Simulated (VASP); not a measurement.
# WSe2 in VASP: further runs, part 2 of 2

VASP 6.6.1.

### Step 5. Single point, r2SCAN

This run uses another cell than the first one.

POSCAR

```
WSe2
1.0
    3.3144222650      0.0000000000      0.0000000000
   -1.6572111325      2.8703738804      0.0000000000
    0.0000000000      0.0000000000     31.2377754424
W Se
1 2
Direct
    0.3333333333      0.6666666667      0.2881127056
    0.6666666667      0.3333333333      0.3412818312
    0.6666666667      0.3333333333      0.2349435800
```

INCAR.step1

```
PREC = Accurate
ENCUT = 520
ISMEAR = 0
SIGMA = 0.01
LREAL = False
LASPH = True
NELM = 100
LDIPOL = True
IDIPOL = 3
DIPOL = 0.5 0.5 0.288
NBANDS = 20
GGA = PE
ALGO = Normal
EDIFF = 1E-4
LWAVE = True
LCHARG = False
```

INCAR.step2

```
PREC = Accurate
ENCUT = 520
EDIFF = 1E-6
ISMEAR = 0
SIGMA = 0.01
LREAL = False
LASPH = True
NELM = 100
ALGO = Normal
ISIF = 2
LWAVE = False
LCHARG = False
LDIPOL = True
IDIPOL = 3
DIPOL = 0.5 0.5 0.288
METAGGA = R2SCAN
LMIXTAU = True
NBANDS = 20
ISTART = 1
```

KPOINTS

```
regular mesh
0
Gamma
  12 12 1
```

Potentials or basis: VASP PAW PBE potentials, release 64 (W_sv, Se).

On the command line:

```console
cat potpaw_PBE.64/W_sv/POTCAR potpaw_PBE.64/Se/POTCAR > POTCAR
cp INCAR.step1 INCAR
mpirun -np 1 vasp_std > vasp.out
cp INCAR.step2 INCAR
mpirun -np 1 vasp_std > vasp.out
```

OUTCAR:

```text
PREC = Accurate
   ENCUT = 520
   EDIFF = 1E-6
   ISMEAR = 0
   LREAL = False
   LASPH = True
   NELM = 100
   ISIF = 2
   METAGGA = R2SCAN
   ISTART = 1

 ion  position               nearest neighbor table
   1  0.333  0.667  0.288-   2 2.53   3 2.53   2 2.53   3 2.53   2 2.53   3 2.53
   2  0.667  0.333  0.341-   1 2.53   1 2.53   1 2.53
   3  0.667  0.333  0.235-   1 2.53   1 2.53   1 2.53

  LATTYP: Found a hexagonal cell.
 ALAT       =     3.3144222650
 C/A-ratio  =     9.4248025583

  Lattice vectors:

 A1 = (   3.3144222650,   0.0000000000,   0.0000000000)
 A2 = (  -1.6572111325,   2.8703738804,   0.0000000000)
 A3 = (   0.0000000000,   0.0000000000,  31.2377754424)

Analysis of symmetry for initial positions (statically):
=====================================================================
 Subroutine PRICEL returns:
 Original cell was already a primitive cell.

 Routine SETGRP: Setting up the symmetry group for a
 hexagonal supercell.

 Subroutine GETGRP returns: Found 12 space group operations
 (whereof  6 operations were pure point group operations)
 out of a pool of 24 trial point group operations.

The static configuration has the point symmetry C_3v.
 The point group associated with its full space group is D_3h.

Analysis of symmetry for dynamics (positions and initial velocities):
=====================================================================
 Subroutine PRICEL returns:
 Original cell was already a primitive cell.

 Routine SETGRP: Setting up the symmetry group for a
 hexagonal supercell.

 Subroutine GETGRP returns: Found 12 space group operations
 (whereof  6 operations were pure point group operations)
 out of a pool of 24 trial point group operations.

The dynamic configuration has the point symmetry C_3v.
 The point group associated with its full space group is D_3h.

 Subroutine INISYM returns: Found 12 space group operations
[... 115 lines left out ...]
  Fermi-wavevector in a.u.,A,eV,Ry     =   0.726759  1.373376  7.186309  0.528179
  Thomas-Fermi vector in A             =   1.817813
   LORBIT       =      0    0 simple, 1 ext, 2 COOP (PROOUT), +10 PAW based schemes
   METAGGA = R2SCAN    functional components
   LHFCALC =     F    Hartree Fock is set to
   AEXX    =    0.0000 exact exchange contribution
   IVDW    =     0    specifies the selected vdW correction
   LEPSILON=     F    determine dielectric tensor
   LRPA    =     F    only Hartree local field effects (RPA)
 non-spin polarized calculation
 Gauss-broadening in eV      SIGMA  =   0.01
  energy-cutoff  :      520.00
  volume of cell :      297.18
 maximum number of plane-waves:      8036
 NGX is ok and might be reduce to    28
   NGX = 13   NGY = 13   NGZ =117

 dipolmoment           0.000000      0.000000     -0.000000 electrons x Angstroem

 number of electron      26.0000000 magnetization

 dipolmoment           0.000000      0.000000      0.000001 electrons x Angstroem

 Free energy of the ion-electron system (eV)
  ---------------------------------------------------
  ext. energy  EPLUGINS =         0.00000000
  ---------------------------------------------------
  free energy    TOTEN  =       -81.75076348 eV

  energy without entropy =      -81.75076348  energy(sigma->0) =      -81.75076348

 E-fermi :  -2.8300     XC(G=0):  -2.5805

 val. band max:       -3.0586729795   @ k =   0.3333   0.3333   0.0000
 cond. band min:      -1.4167886955   @ k =   0.3333   0.3333   0.0000
 fundamental gap:      1.6418842840
 Fermi energy:        -2.8300245267

 k-point     1 :       0.0000    0.0000    0.0000
  band No.  band energies     occupation
      1     -79.0627      2.00000
      2     -42.6407      2.00000
      3     -42.5385      2.00000
      4     -42.5385      2.00000
      5     -18.4555      2.00000
      6     -17.0892      2.00000
[... 426 lines left out ...]
     19       3.7058      0.00000
     20       6.2803      0.00000

------------------------ aborting loop because EDIFF is reached ----------------------------------------

 vacuum level on the upper side and lower side of the slab       (xc-potential included)        -0.003        -0.002

  FORCE on cell =-STRESS in cart. coord.  units (eV):
  Direction    XX          YY          ZZ          XY          YZ          ZX
  --------------------------------------------------------------------------------------
  -------------------------------------------------------------------------------------
  Total        0.1144782      0.1144782      0.1374830      0.0000000      0.0000000      0.0000000
  in kB        0.6171729      0.6171729      0.7411960      0.0000000      0.0000000      0.0000000
  external PRESSURE =       0.6585140 kB  Pullay stress =       0.0000000 kB

 VOLUME and BASIS-vectors are now :
 -----------------------------------------------------------------------------
  energy-cutoff  :      520.00
  volume of cell :      297.18
      direct lattice vectors                 reciprocal lattice vectors
     3.314422265  0.000000000  0.000000000     0.301711707  0.174193335  0.000000000
    -1.657211133  2.870373880  0.000000000     0.000000000  0.348386671  0.000000000
     0.000000000  0.000000000 31.237775442     0.000000000  0.000000000  0.032012523

 POSITION                                       TOTAL-FORCE (eV/Angst)
 -----------------------------------------------------------------------------------
     -0.00000      1.91358      9.00000        -0.000000     -0.000000      0.000000
      1.65721      0.95679     10.66089         0.000000     -0.000000      0.045053
      1.65721      0.95679      7.33911         0.000000      0.000000     -0.045053
 -----------------------------------------------------------------------------------
    total drift:                                0.000000     -0.000000      0.000055

  FREE ENERGIE OF THE ION-ELECTRON SYSTEM (eV)
  ---------------------------------------------------
  free  energy   TOTEN  =       -81.7507634791 eV

  energy  without entropy=      -81.7507634791  energy(sigma->0) =      -81.75076348

 vacuum level on the upper side and lower side of the slab         2.265         2.266
```

OUTCAR.step1:

```text
PREC = Accurate
   ENCUT = 520
   ISMEAR = 0
   LREAL = False
   LASPH = True
   NELM = 100
   GGA = PE
   EDIFF = 1E-4

 ion  position               nearest neighbor table
[... 660 lines left out ...]
      1.65721      0.95679      7.33911         0.000000      0.000000     -0.387079
 -----------------------------------------------------------------------------------
    total drift:                                0.000000     -0.000000     -0.002001

  FREE ENERGIE OF THE ION-ELECTRON SYSTEM (eV)
  ---------------------------------------------------
  free  energy   TOTEN  =       -21.6141671945 eV

  energy  without entropy=      -21.6141671945  energy(sigma->0) =      -21.61416719

 vacuum level on the upper side and lower side of the slab         1.837         1.859
```

OSZICAR.step1:

```text
N       E                     dE             d eps       ncg     rms          rms(c)
DAV:   1     0.172764442423E+03    0.17276E+03   -0.12476E+04   936   0.965E+02
DAV:   2    -0.523761104806E+01   -0.17800E+03   -0.17234E+03  1048   0.207E+02
DAV:   3    -0.223632962532E+02   -0.17126E+02   -0.17056E+02  1064   0.643E+01
DAV:   4    -0.226066711252E+02   -0.24337E+00   -0.24275E+00   984   0.897E+00
DAV:   5    -0.226108093384E+02   -0.41382E-02   -0.41371E-02   980   0.125E+00    0.208E+01
DAV:   6    -0.218246132053E+02    0.78620E+00   -0.51801E+00   832   0.142E+01    0.708E+00
DAV:   7    -0.217104046886E+02    0.11421E+00   -0.19750E+00   860   0.706E+00    0.412E+00
DAV:   8    -0.216168009901E+02    0.93604E-01   -0.42215E-01   876   0.402E+00    0.610E-01
DAV:   9    -0.216156164462E+02    0.11845E-02   -0.22389E-02  1008   0.861E-01    0.495E-01
DAV:  10    -0.216144129200E+02    0.12035E-02   -0.39368E-03   936   0.447E-01    0.630E-02
DAV:  11    -0.216142191473E+02    0.19377E-03   -0.32263E-04   936   0.118E-01    0.653E-02
DAV:  12    -0.216141671945E+02    0.51953E-04   -0.67814E-05   668   0.369E-02
   1 F= -.21614167E+02 E0= -.21614167E+02  d E =-.311935-114
```

It took 8.7 min on 1 thread of Intel Xeon 6975P-C (Granite Rapids), shared host; peak memory 0.52 GiB.

What came out:

- Free energy: -81.7508 eV
- Largest force: 0.045 eV/Å
- Band gap on the k mesh: 1.64 eV

Forces on the atoms (eV/Å):
```
W    0.000  0.000  0.000
Se   0.000  0.000  0.045
Se   0.000  0.000 -0.045
```

Caveat: the PAW data sets were made with another functional, which shifts forces and pressure a little; spin-orbit coupling is left out, which moves the levels of the heavy elements.

### Step 6. Single point, PBE (uniaxial x strain -2.0%)

INCAR

```
SYSTEM = WSe2
PREC = Accurate
ENCUT = 520
EDIFF = 1E-6
ISMEAR = -1
SIGMA = 0.02
LREAL = .False.
LASPH = .True.
NELM = 60
ALGO = Normal
ISIF = 2
LWAVE = .False.
LCHARG = .True.
LDIPOL = .True.
IDIPOL = 3
DIPOL = 0.5 0.5 0.288
GGA = PE
LELF = .True.
LVHAR = .True.
LVACPOTAV = .True.
NBANDS = 20
```

KPOINTS

```
regular mesh
0
Gamma
  12 12 1
  0 0 0
```

POSCAR

```
WSe2
1.0
    3.2481338197      0.0000000000      0.0000000000
   -1.6240669099      2.8703738804      0.0000000000
    0.0000000000      0.0000000000     31.2377754424
W Se
1 2
Direct
    0.3341465025      0.6682930050      0.2881127056
    0.6662600821      0.3325201641      0.3416617457
    0.6662600821      0.3325201641      0.2345636655
```

Potentials or basis: VASP PAW PBE potentials, release 64 (W_sv, Se).

On the command line:

```console
cat potpaw_PBE.64/W_sv/POTCAR potpaw_PBE.64/Se/POTCAR > POTCAR
mpirun -np 1 vasp_std > vasp.out
```

It took 3.8 min on 1 thread of Intel Xeon 6975P-C (Granite Rapids), shared host; peak memory 0.57 GiB.

The run converged. Its results:

```yaml
Free_energy: -21.5949 eV
Largest_force: 0.400 eV/Å
Band_gap_on_the_k_mesh: 1.66 eV
```

Forces on the atoms (eV/Å):
```
W    0.000  0.022  0.000
Se   0.000 -0.011  0.400
Se   0.000 -0.011 -0.400
```

Levels at points of the mesh, in eV from the valence-band top:
| k point | band 11 | band 12 | band 13 | band 14 | band 15 | band 16 |
| --- | --- | --- | --- | --- | --- | --- |
| (0.00, 0.00, 0.00) | -1.28 | -1.12 | -0.39 | 2.96 | 3.08 | 3.10 |
| (0.50, 0.00, 0.00) | -2.15 | -0.99 | -0.96 | 2.47 | 2.86 | 3.73 |
| (0.00, 0.50, 0.00) | -2.23 | -1.08 | -0.73 | 2.47 | 2.81 | 3.81 |

Caveat: the cell differs from its parent crystal (uniaxial x strain -2.0%); spin-orbit coupling is left out, which moves the levels of the heavy elements.

### Step 7. Summary

```csv
level,cell,smearing,gap on the mesh (eV),largest force (eV/Å)
PBE,"a = 3.265, b = 3.265, c = 31.238 Å, angles 90.0, 90.0, 120.0°, 3 atoms, atomic positions A",fermi-dirac 0.02 eV,1.67,0.41
r2SCAN,"a = 3.265, b = 3.265, c = 31.238 Å, angles 90.0, 90.0, 120.0°, 3 atoms, atomic positions A",gaussian 0.01 eV,1.82,0.05
r2SCAN,"a = 3.281, b = 3.281, c = 31.238 Å, angles 90.0, 90.0, 120.0°, 3 atoms, atomic positions A",gaussian 0.01 eV,1.78,0.05
r2SCAN,"a = 3.314, b = 3.314, c = 31.238 Å, angles 90.0, 90.0, 120.0°, 3 atoms, atomic positions B",gaussian 0.01 eV,1.64,0.05
PBE,"a = 3.248, b = 3.298, c = 31.238 Å, angles 90.0, 90.0, 119.5°, 3 atoms, atomic positions A",fermi-dirac 0.02 eV,1.66,0.40
```

Alike in all rows: task single point; potentials or basis VASP PAW PBE potentials, release 64 (W_sv, Se); no spin polarisation; k mesh 12 × 12 × 1; cutoff (eV) 520.

Caveats: spin-orbit coupling is left out, which moves the levels of the heavy elements; the PAW data sets were made with another functional, which shifts forces and pressure a little (at least some runs).

Total energies depend on the potentials used, so only differences within one code and one set of settings carry meaning.
